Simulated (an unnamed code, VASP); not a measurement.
## One calculation of Ge15Au, two programs

```
CELL_PARAMETERS angstrom
0.00000 5.65754 5.65754
5.65754 0.00000 5.65754
5.65754 5.65754 0.00000
ATOMIC_POSITIONS crystal
Au 0.00000 0.00000 0.00000
Ge 0.99968 0.99968 0.50032
Ge 0.99968 0.50032 0.99968
Ge 0.99968 0.50032 0.50032
Ge 0.50032 0.99968 0.99968
Ge 0.50032 0.99968 0.50032
Ge 0.50032 0.50032 0.99968
Ge 0.50000 0.50000 0.50000
Ge 0.12602 0.12602 0.12602
Ge 0.12602 0.12602 0.62195
Ge 0.12602 0.62195 0.12602
Ge 0.12534 0.62489 0.62489
Ge 0.62195 0.12602 0.12602
Ge 0.62489 0.12534 0.62489
Ge 0.62489 0.62489 0.12534
Ge 0.62489 0.62489 0.62489
```

Alike in both runs: task single point; functional PBEsol; k mesh 3 × 3 × 3; occupations gaussian, width 0.05 eV; no spin polarisation; Hubbard terms Au d U = 5.0 eV.

|  | VASP | unnamed code |
| --- | --- | --- |
| version | VASP 6.6.1 | unnamed code |
| potentials or method | VASP PAW PBE potentials, release 64 (Au, Ge_d) | scalar-relativistic, plane waves, PAW |
| plane-wave cutoff (eV) | 520 | 420 |
| valence electrons in the cell | 221 | 229 |

```tsv
	VASP	unnamed code	unnamed code less VASP
gap on the k mesh at the Fermi level (eV)	none	none	-
pressure (GPa)	1.0	1.4	+0.41
rms of the force components (eV/Å)	0.043	0.029	-0.0146
```

VASP's potentials were made for PBE, not for PBEsol. The programs project onto different local orbitals, so the same U acts differently, and such runs can settle in different states. Atom by atom the forces differ by 0.071 eV/Å (rms over components). A gap of «none» marks a metal or a gap that the smearing closes. VASP's potentials hold 221 valence electrons a cell and the unnamed code's 229, so a difference there can come from the potentials and not from the codes. The unnamed code's warnings: filled band counts differ across k points.

Neither program's run includes spin-orbit coupling.

Time and hardware:

|  | VASP | unnamed code |
| --- | --- | --- |
| wall time | not given | 6.9 s |
| run on | 1 core | 4 threads |
| processor | Intel Xeon Platinum 8259CL (Skylake/Cascade Lake) | Intel Xeon Platinum 8488C (Sapphire Rapids) |
| launch command | `mpirun -np 1 vasp_std > vasp.out` | `dft run input.yaml --threads 4 --pin off --max-ram 8192MiB --backend cpu --events-out ev --progress --plain --runs-dir out` |

Each time is that of a single run on a shared host, so it is rough. A time includes anything else that the run computed. The unnamed code was a development build.
